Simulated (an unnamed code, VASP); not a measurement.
## PtS2: VASP beside the unnamed code

File POSCAR:

```
PtS2
1.0
    3.6441433234      0.0000000000      0.0000000000
   -1.8220716617      3.1559206931      0.0000000000
    0.0000000000      0.0000000000     29.6849614792
Pt S
1 2
Direct
    0.0000000000      0.0000000000      0.3031838194
    0.3333333333      0.6666666667      0.3430563852
    0.6666666667      0.3333333333      0.2633112536
```

File INCAR.step1:

```
ALGO = Normal
DIPOL = 0.5 0.5 0.303
EDIFF = 1E-4
ENCUT = 520
GGA = PE
GGA_COMPAT = False
IDIPOL = 3
ISMEAR = 0
LASPH = True
LCHARG = False
LDIPOL = True
LMAXMIX = 4
LREAL = False
LSORBIT = True
LWAVE = True
MAGMOM = 0 0 0 0 0 0 0 0 0
NBANDS = 35
NELM = 150
PREC = Accurate
SIGMA = 0.01
```

The input INCAR.step2:

```
ALGO = Normal
DIPOL = 0.5 0.5 0.303
EDIFF = 1E-6
ENCUT = 520
GGA_COMPAT = False
IDIPOL = 3
ISIF = 2
ISMEAR = 0
ISTART = 1
LASPH = True
LCHARG = True
LDIPOL = True
LMAXMIX = 4
LMIXTAU = True
LORBIT = 11
LORBMOM = True
LREAL = False
LSORBIT = True
LVACPOTAV = True
LVHAR = True
LWAVE = False
MAGMOM = 0 0 0 0 0 0 0 0 0
METAGGA = R2SCAN
NBANDS = 35
NELM = 150
PREC = Accurate
SIGMA = 0.01
```

Contents of KPOINTS:

```
k-points
0
Gamma
  12 12 1
```

Input for the unnamed code:

```yaml
crystal:
  lattice:
    - [3.6441433234, 0.0, 0.0]
    - [-1.8220716617, 3.1559206931, 0.0]
    - [0.0, 0.0, 29.6849614792]
  atoms:
    - { symbol: Pt, position: [0.0, 0.0, 0.3031838194] }
    - { symbol: S, position: [0.3333333333, 0.6666666667, 0.3430563852] }
    - { symbol: S, position: [0.6666666667, 0.3333333333, 0.2633112536] }
  periodic: [true, true, false]
kpoints:
  mp_grid: { grid: [12, 12, 1] }
  band_path:
    path:
      - [0.0, 0.0, 0.0]
      - [0.5, 0.0, 0.0]
      - [0.3333333333, 0.3333333333, 0.0]
      - [0.2, 0.0, 0.0]
      - [0.15625, 0.15625, 0.0]
      - [0.0, 0.242188, 0.0]
    npoints: 1
hamiltonian:
  xc: r2scan
scf:
  occupations: { method: fixed }
  n_extra_bands: 8
magnetization:
  noncollinear: true
  spin_orbit: true
output:
  forces: true
  stress: true
  eigenvalues: true
```

Change from the starting cell: hydrostatic strain +3.0%.

Alike in both runs: task single point; functional r2SCAN; k mesh 12 × 12 × 1; non-collinear spin, spin-orbit coupling.

|  | VASP | unnamed code |
| --- | --- | --- |
| version | VASP 6.6.1 | unnamed code |
| potentials or method | VASP PAW PBE potentials, release 64 (Pt, S) | plane waves, PAW |
| plane-wave cutoff (eV) | 520 | 500 |
| occupations | gaussian, width 0.01 eV | fixed |
| valence electrons in the cell | 22 | 30 |

```csv
,VASP,unnamed code,unnamed code less VASP
rms of the force components (eV/Å),0.015,0.010,-0.0046
```

VASP's potentials were made for PBE, not for r2SCAN. Atom by atom the forces differ by 0.005 eV/Å (rms over components). VASP's potentials hold 22 valence electrons a cell and the unnamed code's 30, so a difference there can come from the potentials and not from the codes.

How long it took:

|  | VASP | unnamed code |
| --- | --- | --- |
| wall time | not given | 5 s |
| run on | 1 core | 2 threads |
| processor | virtual AMD Turin | AMD EPYC 7R13 (Zen 3) |
| GPUs | none | 1 NVIDIA H100 GPU |
| launch command | `mpirun -np 1 vasp_ncl > vasp.out` | not recorded |

Each run was timed once on a shared host, so it is rough. A time includes anything else that the run computed. The unnamed code was a development build.
